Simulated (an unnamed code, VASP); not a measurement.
## BaTiO3: VASP beside the unnamed code

```xyz
5
Lattice="3.9923 0.0000 0.0000 0.0000 3.9923 0.0000 0.0000 0.0000 3.9923" Properties=species:S:1:pos:R:3 pbc="T T T"
Ba    1.9961    1.9961    1.9961
Ti    0.0000    0.0000    0.0000
O     1.9961    0.0000    0.0000
O     0.0000    1.9961    0.0000
O     0.0000    0.0000    1.9961
```

Alike in both runs: task single point; functional PBE; k mesh 6 × 6 × 6; occupations gaussian, width 0.05 eV; no spin polarisation.

|  | VASP | unnamed code |
| --- | --- | --- |
| version | VASP 6.6.1 | unnamed code |
| potentials or method | VASP PAW PBE potentials, release 64 (Ba_sv, Ti_sv, O_h) | scalar-relativistic, plane waves, PAW |
| plane-wave cutoff (eV) | 1340 | 420 |
| valence electrons in the cell | 40 | 40 |

```csv
,VASP,unnamed code,unnamed code less VASP
gap on the k mesh at the Fermi level (eV),1.76,1.83,+0.062
least direct gap on the mesh (eV),1.90,1.92,+0.024
pressure (GPa),5.1,3.4,-1.68
```

With one functional, cell and mesh, what is left measures potentials, basis and numerics.

Spin-orbit coupling is off throughout.

How long it took:

|  | VASP | unnamed code |
| --- | --- | --- |
| wall time | not given | 3.9 s |
| run on | 1 core | 2 threads |
| processor | Intel Xeon 6975P-C (Granite Rapids) | Intel Xeon at 2.5 GHz (Skylake/Cascade Lake) |
| launch command | `mpirun -np 1 vasp_std > vasp.out` | `dft run input.yaml --threads 2 --pin off --max-ram 5120MiB --backend cpu --events-out ev --progress --plain --runs-dir out` |

Each run was timed once on a shared host, so it is rough. A run may also have computed things that aren't shown. The unnamed code was a development build.
